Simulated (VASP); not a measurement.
TiO2 (rutile type), 6 atoms in the cell. The structure is tetragonal, space group P4_2/mnm (No. 136). Conventional cell: a = 4.548 Å, b = 4.548 Å, c = 2.903 Å, α = 90.00°, β = 90.00°, γ = 90.00°. Ti (site symmetry mmm) has 6 O at 1.92 to 1.96 Å within 2.5 Å. Within 2.6 Å of O (site symmetry m2m) lie 3 Ti at 1.92 to 1.96 Å and 1 O at 2.51 Å. 

```yaml
Program: VASP 6.6.1
Task: relaxation of shape and atoms at fixed volume
Functional: PBE
Potentials_or_basis: VASP PAW PBE potentials, release 64 (Ti_sv, O)
Cutoff: 600 eV
k_mesh: 8 × 8 × 11
Occupations: fermi-dirac, width 0.08 eV
Spin: no spin polarisation
Dipole_correction: no
Further_INCAR_settings: ALGO = Normal; EDIFF = 1e-06; IBRION = 2; EDIFFG = -0.005; NSW = 50; ISIF = 4
```

Potentials or basis: VASP PAW PBE potentials, release 64 (Ti_sv, O).

Run with:

```bash
$ cat potpaw_PBE.64/Ti_sv/POTCAR potpaw_PBE.64/O/POTCAR > POTCAR
$ mpirun -np 1 vasp_std > vasp.out
```

Hardware: 1 thread of Intel(R) Xeon(R) Platinum 8488C (Sapphire Rapids), with other jobs on the host.

How long does it take, and how much memory?

It took 2.9 min on 1 thread of Intel(R) Xeon(R) Platinum 8488C (Sapphire Rapids) (shared host), peak memory 0.29 GiB. Counts: scf iterations 34, k points 90, ion steps 4.
